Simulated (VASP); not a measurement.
# TbGa2O3: single point with PBE

The system is TbGa2O3.

```
CELL_PARAMETERS angstrom
3.02115 1.74426 2.87855
-3.02115 1.74426 2.87855
0.00000 -3.48852 2.87855
ATOMIC_POSITIONS crystal
Tb 0.00000 0.00000 0.00000
Ga 0.66785 0.66785 0.66785
Ga 0.33215 0.33215 0.33215
O 0.00000 0.50000 0.00000
O 0.50000 0.00000 0.00000
O 0.00000 0.00000 0.50000
```

The cell was generated, and may not be a known phase.

- Program: VASP 6.6.1
- Task: single point
- Functional: PBE
- Potentials or basis: VASP PAW PBE potentials, release 64 (Tb, Ga_d, O)
- Cutoff: 600 eV
- k mesh: 4 × 4 × 4
- Occupations: gaussian, width 0.2 eV
- Spin: no spin polarisation
- Dipole correction: no
- Further INCAR settings: ALGO = Normal; EDIFF = 1e-06; NBANDS = 40

| Property | Result |
| --- | --- |
| Pressure | -0.3 GPa |
| Largest force | 0.026 eV/Å |
| Band gap on the k mesh | zero (an odd number of electrons rules out a gap without spin polarisation) |

Forces on the atoms (eV/Å):
```
Tb   0.000  0.000  0.000
Ga   0.000  0.000 -0.026
Ga   0.000  0.000  0.026
O    0.000  0.000  0.000
O    0.000  0.000  0.000
O    0.000  0.000  0.000
```

Stress tensor (GPa, compression positive):
```
-0.94  0.00  0.00
 0.00 -0.94  0.00
 0.00  0.00  1.01
```

Levels at points of the mesh, in eV from the Fermi level:
```tsv
k point	band 30	band 31	band 32	band 33	band 34	band 35
(0.00, 0.00, 0.00)	-0.01	0.05	0.26	0.48	0.48	1.74
(0.50, 0.00, 0.00)	-0.11	-0.03	0.00	0.01	0.27	0.42
(0.50, 0.50, 0.00)	-0.18	-0.15	-0.05	-0.01	0.12	0.26
(0.50, 0.50, 0.50)	-0.22	-0.17	-0.13	-0.13	0.02	1.19
```

It took 7.7 min on 1 thread of Intel Xeon 8481C, with other jobs on the host, peak memory 0.25 GiB.

Caveat: spin-orbit coupling is left out, which moves the levels of the heavy elements; an odd number of electrons without spin polarisation forces a metal; a magnetic or distorted state may lie lower; the run has no spin polarisation; semilocal functionals describe open f shells poorly, which spoils levels, moments and volumes. Spin polarisation is off, so any magnetic state and its effect on volume and gap are missing.
